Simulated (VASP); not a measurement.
ZnSe:

```
CELL_PARAMETERS angstrom
4.10770 0.00000 0.00000
0.00000 4.10770 0.00000
0.00000 0.00000 6.07035
ATOMIC_POSITIONS crystal
Zn 0.00000 0.00000 0.00000
Zn 0.50000 0.50000 0.00000
Se 0.00000 0.50000 0.24628
Se 0.50000 0.00000 0.75372
```

Base run:

```yaml
Program: VASP 6.6.1
Functional: BLYP
Potentials_or_basis: VASP PAW PBE potentials, release 64 (Zn, Se)
Cutoff: 500 eV
k_mesh: 4 × 4 × 3
Occupations: gaussian, width 0.01 eV
Spin: no spin polarisation
```

Its results: band gap on the k mesh 1.82 eV; pressure 3.1 GPa; largest force 0.260 eV/Å.

Task: The run is repeated on the same cell with these changes: functional from BLYP to LDA; potentials or basis from VASP PAW PBE potentials, release 64 (Zn, Se) to VASP PAW LDA potentials, release 64 (Zn, Se). What comes out?

Result: Band gap on the k mesh 1.72 eV; pressure -4.3 GPa; largest force 0.585 eV/Å.

Caveats: the cell stands under pressure (at least some runs); the PAW data sets were made with another functional, which shifts forces and pressure a little (at least some runs); the cell stands under tension (at least some runs).

A k mesh can miss the band edges.

Wall-clock times with 4 atoms in the input: LDA single point, 21 s; BLYP single point, 39 s. They ran on one MPI rank of AMD EPYC 7R13 (Zen 3). Launch command: `mpirun -np 1 vasp_std > vasp.out`. The times give a sense of scale, and aren't a controlled comparison. The hosts were shared with other jobs, which can slow a run.
